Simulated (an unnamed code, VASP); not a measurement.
Two plane-wave programs on HfGa2As2

```xyz
5
Lattice="4.0962 0.0000 0.0000 -2.0481 3.5474 0.0000 0.0000 0.0000 7.4969" Properties=species:S:1:pos:R:3 pbc="T T T"
Hf    0.0000    0.0000    3.7485
Ga    0.0000    0.0000    6.4205
Ga    0.0000    0.0000    1.0764
As    0.0000    2.3649    0.0000
As    2.0481    1.1825    0.0000
```

Alike in both runs: task single point; functional PBE; k mesh 6 × 6 × 2; occupations gaussian, width 0.1 eV; no spin polarisation.

```csv
,VASP,unnamed code
version,VASP 6.6.1,unnamed code
potentials or method,"VASP PAW PBE potentials, release 64 (Hf_pv, Ga_d, As)","scalar-relativistic, plane waves, PAW"
plane-wave cutoff (eV),520,420
valence electrons in the cell,46,82
```

The unnamed code gave:

- gap on the k mesh at the Fermi level (eV): none
- pressure (GPa): 26.8
- traceless stress, the component that is largest in VASP (GPa): -0.77
- rms of the force components (eV/Å): 2.279

Task: What did VASP give for the same quantities?

Result: gap on the k mesh at the Fermi level (eV): none; pressure (GPa): 27.4; traceless stress, the component that is largest in VASP (GPa): -1.21; rms of the force components (eV/Å): 2.327.

Atom by atom the forces differ by 0.047 eV/Å (rms over components). A gap of «none» marks a metal or a gap that the smearing closes. With one functional, cell and mesh, what is left measures potentials, basis and numerics. VASP's potentials hold 46 valence electrons a cell and the unnamed code's 82, so a difference there can come from the potentials and not from the codes.

The k mesh is coarse, so the values compare programs but aren't converged. Spin-orbit coupling is off throughout.

Run times:

|  | VASP | unnamed code |
| --- | --- | --- |
| wall time | not given | 2.7 s |
| run on | 1 core | 1 thread |
| processor | virtual AMD Turin | Intel Xeon 6975P-C (Granite Rapids) |
| launch command | `mpirun -np 1 vasp_std > vasp.out` | `dft run input.yaml --threads 1 --pin off --max-ram 2560MiB --backend cpu --events-out ev --progress --plain --runs-dir out` |

Each run was timed once on a shared host, so it is rough. A time includes anything else that the run computed. The unnamed code was a development build. These times show the scale of the cost.
